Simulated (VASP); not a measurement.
# Cu12H in VASP: further runs, part 2 of 2

VASP 6.6.1.

## 3. Single point, PBE

Input file INCAR:

```
ALGO = Normal
DIPOL = 0.5 0.5 0.314
EDIFF = 1E-6
ENCUT = 520
GGA = PE
IDIPOL = 3
ISIF = 2
ISMEAR = 0
LASPH = True
LCHARG = False
LDIPOL = True
LREAL = False
LWAVE = False
NBANDS = 78
NELM = 60
PREC = Accurate
SIGMA = 0.1
```

Input file KPOINTS:

```
k-points
0
Gamma
  5 5 1
```

Input file POSCAR:

```
Cu12H
1.0
    5.1319544695      0.0000000000      0.0000000000
    0.0000000000      5.1319544695      0.0000000000
    0.0000000000      0.0000000000     19.0279316189
Cu H
12 1
Direct
    0.2500000000      0.2500000000      0.2102172785
    0.2500000000      0.7500000000      0.2102172785
    0.7500000000      0.2500000000      0.2102172785
    0.7500000000      0.7500000000      0.2102172785
    0.0000000000      0.0000000000      0.3029241302
    0.0000000000      0.5000000000      0.3029241302
    0.5000000000      0.0000000000      0.3029241302
    0.5000000000      0.5000000000      0.3029241302
    0.2500000000      0.2500000000      0.3956253244
    0.2500000000      0.7500000000      0.3956253244
    0.7500000000      0.2500000000      0.3956253244
    0.7500000000      0.7500000000      0.3956253244
    0.3333333333      0.5000000000      0.4470249405
```

Potentials or basis: VASP PAW PBE potentials, release 64 (Cu, H).

Started as:

```bash
cat potpaw_PBE.64/Cu/POTCAR potpaw_PBE.64/H/POTCAR > POTCAR
mpirun -np 1 vasp_std > vasp.out
```

OUTCAR:

```text
EDIFF = 1E-6
   ENCUT = 520
   GGA = PE
   ISIF = 2
   ISMEAR = 0
   LASPH = True
   LREAL = False
   NELM = 60
   PREC = Accurate

 ion  position               nearest neighbor table
   1  0.250  0.250  0.210-   5 2.53   6 2.53   7 2.53   8 2.53   2 2.57   3 2.57   2 2.57   3 2.57

   2  0.250  0.750  0.210-   5 2.53   6 2.53   7 2.53   8 2.53   1 2.57   4 2.57   1 2.57   4 2.57

   3  0.750  0.250  0.210-   5 2.53   6 2.53   7 2.53   8 2.53   1 2.57   4 2.57   4 2.57   1 2.57
[... 4 lines left out ...]
                             6 2.57   7 2.57   6 2.57   7 2.57
   6  0.000  0.500  0.303-   9 2.53  10 2.53  11 2.53  12 2.53   1 2.53   2 2.53   3 2.53   4 2.53
                             5 2.57   8 2.57   5 2.57   8 2.57
   7  0.500  0.000  0.303-   9 2.53  10 2.53  11 2.53  12 2.53   1 2.53   2 2.53   3 2.53   4 2.53
                             5 2.57   8 2.57   8 2.57   5 2.57
   8  0.500  0.500  0.303-   9 2.53  10 2.53  11 2.53  12 2.53   1 2.53   2 2.53   3 2.53   4 2.53
                             6 2.57   7 2.57   7 2.57   6 2.57
   9  0.250  0.250  0.396-  13 1.67   6 2.53   7 2.53   8 2.53   5 2.53  11 2.57  10 2.57  10 2.57
                            11 2.57
  10  0.250  0.750  0.396-  13 1.67   6 2.53   7 2.53   8 2.53   5 2.53  12 2.57   9 2.57   9 2.57
                            12 2.57
  11  0.750  0.250  0.396-   5 2.53   6 2.53   7 2.53   8 2.53   9 2.57  12 2.57  12 2.57   9 2.57

  12  0.750  0.750  0.396-   5 2.53   6 2.53   7 2.53   8 2.53  10 2.57  11 2.57  11 2.57  10 2.57

  13  0.333  0.500  0.447-   9 1.67  10 1.67

  LATTYP: Found a simple tetragonal cell.
 ALAT       =     5.1319544695
 C/A-ratio  =     3.7077358601

  Lattice vectors:

 A1 = (   5.1319544695,   0.0000000000,   0.0000000000)
 A2 = (   0.0000000000,   5.1319544695,   0.0000000000)
 A3 = (   0.0000000000,   0.0000000000,  19.0279316189)

Analysis of symmetry for initial positions (statically):
=====================================================================
[... 172 lines left out ...]

 dipolmoment           0.000000      0.000000      0.028423 electrons x Angstroem

 Free energy of the ion-electron system (eV)
  ---------------------------------------------------
  ext. energy  EPLUGINS =         0.00000000
  ---------------------------------------------------
  free energy    TOTEN  =       -43.38809758 eV

  energy without entropy =      -43.35608240  energy(sigma->0) =      -43.37208999

 E-fermi :  -1.1534     XC(G=0):  -4.6457

 val. band max:       -1.1618609675   @ k =   0.0000   0.0000   0.0000
 cond. band min:      -1.1373362400   @ k =   0.0000   0.2000   0.0000
 fundamental gap:      0.0245247275
 Fermi energy:        -1.1534208704

 k-point     1 :       0.0000    0.0000    0.0000
  band No.  band energies     occupation
      1      -9.6234      2.00000
      2      -7.5433      2.00000
      3      -6.1509      2.00000
      4      -6.0046      2.00000
      5      -5.9967      2.00000
      6      -5.7152      2.00000
[... 718 lines left out ...]
     77       4.6744      0.00000
     78       4.7015      0.00000

------------------------ aborting loop because EDIFF is reached ----------------------------------------

 vacuum level on the upper side and lower side of the slab       (xc-potential included)        -0.045        -0.231

  FORCE on cell =-STRESS in cart. coord.  units (eV):
  Direction    XX          YY          ZZ          XY          YZ          ZX
  --------------------------------------------------------------------------------------
  -------------------------------------------------------------------------------------
  Total       -4.0990471     -4.1159734      1.3904027      0.0000000      0.0000000     -0.0131796
  in kB      -13.1049787    -13.1590935      4.4452276      0.0000000      0.0000000     -0.0421363
  external PRESSURE =      -7.2729482 kB  Pullay stress =       0.0000000 kB

 VOLUME and BASIS-vectors are now :
 -----------------------------------------------------------------------------
  energy-cutoff  :      520.00
  volume of cell :      501.14
      direct lattice vectors                 reciprocal lattice vectors
     5.131954470  0.000000000  0.000000000     0.194857535  0.000000000  0.000000000
     0.000000000  5.131954470  0.000000000     0.000000000  0.194857535  0.000000000
     0.000000000  0.000000000 19.027931619     0.000000000  0.000000000  0.052554320

 POSITION                                       TOTAL-FORCE (eV/Angst)
 -----------------------------------------------------------------------------------
      1.28299      1.28299      4.00000         0.016706      0.041455     -0.029251
      1.28299      3.84897      4.00000         0.016706     -0.041455     -0.029251
      3.84897      1.28299      4.00000        -0.019209      0.024686     -0.061147
      3.84897      3.84897      4.00000        -0.019209     -0.024686     -0.061147
      0.00000      0.00000      5.76402         0.139967      0.000000      0.089228
      0.00000      2.56598      5.76402        -0.146032      0.000000     -0.198356
      2.56598      0.00000      5.76402        -0.115174      0.000000     -0.046779
      2.56598      2.56598      5.76402         0.139244      0.000000     -0.313465
      1.28299      1.28299      7.52793         0.018527      0.082911      0.299169
      1.28299      3.84897      7.52793         0.018527     -0.082911      0.299169
      3.84897      1.28299      7.52793        -0.025823     -0.068917      0.016156
      3.84897      3.84897      7.52793        -0.025823      0.068917      0.016156
      1.71065      2.56598      8.50596         0.001593      0.000000      0.019517
 -----------------------------------------------------------------------------------
    total drift:                               -0.000029      0.000000      0.002149

  FREE ENERGIE OF THE ION-ELECTRON SYSTEM (eV)
  ---------------------------------------------------
  free  energy   TOTEN  =       -43.3880975776 eV

  energy  without entropy=      -43.3560823964  energy(sigma->0) =      -43.37208999

 vacuum level on the upper side and lower side of the slab         3.573         3.373
```

stdout:

```text
POSCAR found type information on POSCAR CuH
 POSCAR found :  2 types and      13 ions
 scaLAPACK will be used
 LDA part: xc-table for (Slater+PW92), standard interpolation
 POSCAR, INCAR and KPOINTS ok, starting setup
 FFT: planning ... GRIDC
 FFT: planning ... GRID_SOFT
 FFT: planning ... GRID
 WAVECAR not read
 entering main loop
```

Wall time 8.6 min (1 thread of AMD EPYC 9R45 (Zen 5), shared host); peak memory 0.6 GiB.

Results:

* Free energy: -43.3881 eV
* Largest force: 0.343 eV/Å
* Band gap on the k mesh: zero (an odd number of electrons rules out a gap without spin polarisation)

Forces in eV/Å, atoms in the order of the input:
```
Cu   0.017  0.041 -0.029
Cu   0.017 -0.041 -0.029
Cu  -0.019  0.025 -0.061
Cu  -0.019 -0.025 -0.061
Cu   0.140  0.000  0.089
Cu  -0.146  0.000 -0.198
Cu  -0.115  0.000 -0.047
Cu   0.139  0.000 -0.313
Cu   0.019  0.083  0.299
Cu   0.019 -0.083  0.299
Cu  -0.026 -0.069  0.016
Cu  -0.026  0.069  0.016
H    0.002  0.000  0.020
```

Levels at points of the mesh, in eV from the Fermi level:
```
           k point  band 64  band 65  band 66  band 67  band 68  band 69  band 70  band 71
(0.00, 0.00, 0.00)    -0.48    -0.21    -0.21    -0.07    -0.02    -0.01     0.94     2.19
```

The gap in the log of VASP goes by the Fermi energy; the results here count the filled bands.